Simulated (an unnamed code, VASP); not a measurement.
# ReBPt in VASP and in the unnamed code

```
Re B Pt
1.0
    -0.00277    0.01098    3.19969
     4.22305   -0.73838    0.00603
    -1.27901    5.83756   -0.02092
Re B Pt
2 2 2
Direct
  0.49997 0.49311 0.50190
  0.50000 0.99312 0.00191
  0.50002 0.94120 0.35302
  0.50003 0.44120 0.85302
  0.00000 0.56568 0.14507
  0.99998 0.06569 0.64507
```

Change from the starting cell: cell x2, atoms moved at random (sigma 0.15 Å) and cell strained at random (1.5 %), then relaxed without symmetry.

Alike in both runs: functional PBE; k mesh 6 × 6 × 4; occupations gaussian, width 0.2 eV; no spin polarisation.

The unnamed code relaxed the structure, and its values are those at the end. VASP's run is a single point on that final structure, the one shown.

|  | VASP | unnamed code |
| --- | --- | --- |
| version | VASP 6.6.1 | unnamed code |
| potentials or method | VASP PAW PBE potentials, release 64 (Re_sv_GW, B, Pt_sv_GW) | scalar-relativistic, plane waves, PAW |
| plane-wave cutoff (eV) | 570 | 420 |
| valence electrons in the cell | 72 | 72 |

```tsv
	VASP	unnamed code	unnamed code less VASP
gap on the k mesh at the Fermi level (eV)	none	none	-
pressure (GPa)	-1.0	0.1	+1.15
rms of the force components (eV/Å)	0.004	0.005	+0.0013
```

A gap of «none» marks a metal or a gap that the smearing closes.

Spin-orbit coupling is off throughout.

Time and hardware:

- unnamed code: 6.1 min of wall time on 1 thread of an Arm Neoverse V1, started by `dft run input.yaml --threads 1 --pin off --max-ram 2560MiB --backend cpu --events-out ev --progress --plain --runs-dir out`.

Each time is that of a single run on a shared host, so it is rough. The unnamed code's time covers its whole relaxation, of 14 steps. The unnamed code was a development build. These times show the scale of the cost.
